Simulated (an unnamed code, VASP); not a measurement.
# V: VASP beside the unnamed code

```
CELL_PARAMETERS angstrom
0.00000 1.93408 1.81920
1.93408 0.00000 1.81920
1.93408 1.93408 0.00000
ATOMIC_POSITIONS crystal
V 0.00000 0.00000 0.00000
```

Change from the starting cell: z stretched by -4 % at fixed volume, crystal datasets.

Alike in both runs: task electric field gradients; functional PBE; k mesh 15 × 15 × 15; occupations fermi-dirac, width 0.08 eV; collinear spin.

|  | VASP | unnamed code |
| --- | --- | --- |
| version | VASP 6.6.1 | unnamed code |
| potentials or method | VASP PAW PBE potentials, release 64 (V_sv), cutoff 520 eV | all-electron PAW with datasets made for the crystal, scalar-relativistic |

The unnamed code gave:

| Property | Result |
| --- | --- |
| pressure (GPa) | 3.2 |
| traceless stress, the component that is largest in VASP (GPa) | -9.98 |
| net moment per atom (μB) | 0.00 |
| size of Vzz on the site where it differs most (V/Å²) | 13.2 |

Question: What did VASP give for the same quantities?

Answer: Pressure (GPa): 3.5; traceless stress, the component that is largest in VASP (GPa): -9.98; net moment per atom (μB): 0.00; size of Vzz on the site where it differs most (V/Å²): 13.1.

The unnamed code ran all-electron here, and VASP with PAW potentials. The unnamed code's warnings: seeded moment not kept.
